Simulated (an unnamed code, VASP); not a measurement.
Two plane-wave programs on Pd

```
Pd
1.0
     0.00000    1.94000    1.94000
     1.94000    0.00000    1.94000
     1.94000    1.94000    0.00000
Pd
1
Cartesian
  0.0000 0.0000 0.0000
```

Alike in both runs: task single point; functional LDA; k mesh 8 × 8 × 8; occupations gaussian, width 0.1 eV; no spin polarisation.

```csv
,VASP,unnamed code
version,VASP 6.6.1,unnamed code
potentials or method,"VASP PAW LDA potentials, release 64 (Pd)","scalar-relativistic, plane waves, PAW"
plane-wave cutoff (eV),500,420
valence electrons in the cell,10,18
```

|  | VASP | unnamed code | unnamed code less VASP |
| --- | --- | --- | --- |
| gap on the k mesh at the Fermi level (eV) | none | none | - |
| pressure (GPa) | -5.4 | -5.8 | -0.40 |

The unnamed code warns that its potentials were made for another functional, while VASP's fit it. LDA's correlation is that of Perdew and Zunger in VASP and of Perdew and Wang (1992) in the unnamed code. A gap of «none» marks a metal or a gap that the smearing closes. VASP's potentials hold 10 valence electrons a cell and the unnamed code's 18, so a difference there can come from the potentials and not from the codes.

Time and hardware:

- unnamed code: 0.27 s of wall time on 6 threads of an Arm Neoverse V2, started by `dft run input.yaml --threads 6 --pin off --max-ram 17408MiB --backend cpu --events-out ev --progress --plain --runs-dir out`.

Each time is that of a single run on a shared host, so it is rough. A run may also have computed things that aren't shown. The unnamed code was a development build.
